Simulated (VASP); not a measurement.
Crystal: Cd.

```
CELL_PARAMETERS angstrom
5.56865 0.00000 0.00000
0.00000 5.56865 0.00000
0.00000 0.00000 5.56865
ATOMIC_POSITIONS crystal
Cd 0.00000 0.00000 0.00000
Cd 0.50000 0.50000 0.50000
Cd 0.25000 0.00000 0.50000
Cd 0.75000 0.00000 0.50000
Cd 0.50000 0.25000 0.00000
Cd 0.50000 0.75000 0.00000
Cd 0.00000 0.50000 0.25000
Cd 0.00000 0.50000 0.75000
```

| Property | Result |
| --- | --- |
| Program | VASP 6.6.1 |
| Task | relaxation of cell and atoms |
| Functional | LDA |
| Potentials or basis | VASP PAW LDA potentials, release 64 (Cd_sv_GW) |
| Cutoff | 630 eV |
| k mesh | 5 × 5 × 5 |
| Occupations | fermi-dirac, width 0.1 eV |
| Spin | no spin polarisation |

At the start: pressure -3.8 GPa; volume 21.59 Å³/atom.

Where does the relaxation end?

Over 3 steps the energy falls by 16.4 meV/atom and the volume is 20.26 Å³/atom (-6.1 %); space group Pm-3n (No. 223, to 0.1 Å) before and after.

The path:
| step | energy change (eV) | largest force (eV/Å) | pressure (GPa) | volume (Å³) |
| --- | --- | --- | --- | --- |
| 1 | 0.0000 | 0.0000 | -3.77 | 172.68 |
| 2 | -0.1271 | 0.0000 | 0.79 | 160.31 |
| 3 | -0.1315 | 0.0000 | 0.00 | 162.11 |

Final structure:
```
CELL_PARAMETERS angstrom
5.45257 0.00000 0.00000
0.00000 5.45257 0.00000
0.00000 0.00000 5.45257
ATOMIC_POSITIONS crystal
Cd 0.00000 0.00000 0.00000
Cd 0.50000 0.50000 0.50000
Cd 0.25000 0.00000 0.50000
Cd 0.75000 0.00000 0.50000
Cd 0.50000 0.25000 0.00000
Cd 0.50000 0.75000 0.00000
Cd 0.00000 0.50000 0.25000
Cd 0.00000 0.50000 0.75000
```

The LDA cell relaxation behind this (8 atoms in its input) took 11 min on one MPI rank of Intel Xeon Platinum 8375C (Ice Lake). Launch command: `mpirun -np 1 vasp_std > vasp.out`. The host was shared, so the time is rough.
